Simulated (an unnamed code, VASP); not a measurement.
Two plane-wave programs on FeO

```
CELL_PARAMETERS angstrom
2.92213 0.00000 0.00000
-1.46107 2.53064 0.00000
0.00000 0.00000 2.85185
ATOMIC_POSITIONS crystal
Fe 0.00000 0.00000 0.00000
O 0.66667 0.33333 0.50000
```

Alike in both runs: task single point; functional PBE; k mesh 10 × 10 × 9; occupations fermi-dirac, width 0.05 eV; collinear spin.

|  | VASP | unnamed code |
| --- | --- | --- |
| version | VASP 6.6.1 | unnamed code |
| potentials or method | VASP PAW PBE potentials, release 64 (Fe_sv, O_h) | unnamed-code PAW |
| plane-wave cutoff (eV) | 1340 | 420 |
| valence electrons in the cell | 22 | 22 |

|  | VASP | unnamed code | unnamed code less VASP |
| --- | --- | --- | --- |
| gap on the k mesh at the Fermi level (eV) | none | none | - |
| pressure (GPa) | -14.0 | -13.2 | +0.79 |
| traceless stress, the component that is largest in VASP (GPa) | -3.93 | -3.80 | +0.139 |
| net moment per atom (μB) | 2.00 | 2.00 | 0.000 |
| size of the moment on the site where the two differ most (μB) | 0.26 | 0.37 | +0.105 |

Site moments also hang on the region over which each program counts them. A gap of «none» marks a metal or a gap that the smearing closes.

How long it took:

- unnamed code: 5.5 s of wall time on 1 thread of an Intel Xeon at 2.3 GHz, started by `dft run input.yaml --threads 1 --pin off --max-ram 3584MiB --backend cpu --events-out ev --progress --plain --runs-dir out`.

Each run was timed once on a shared host, so it is rough. A time includes anything else that the run computed. The unnamed code was a development build.
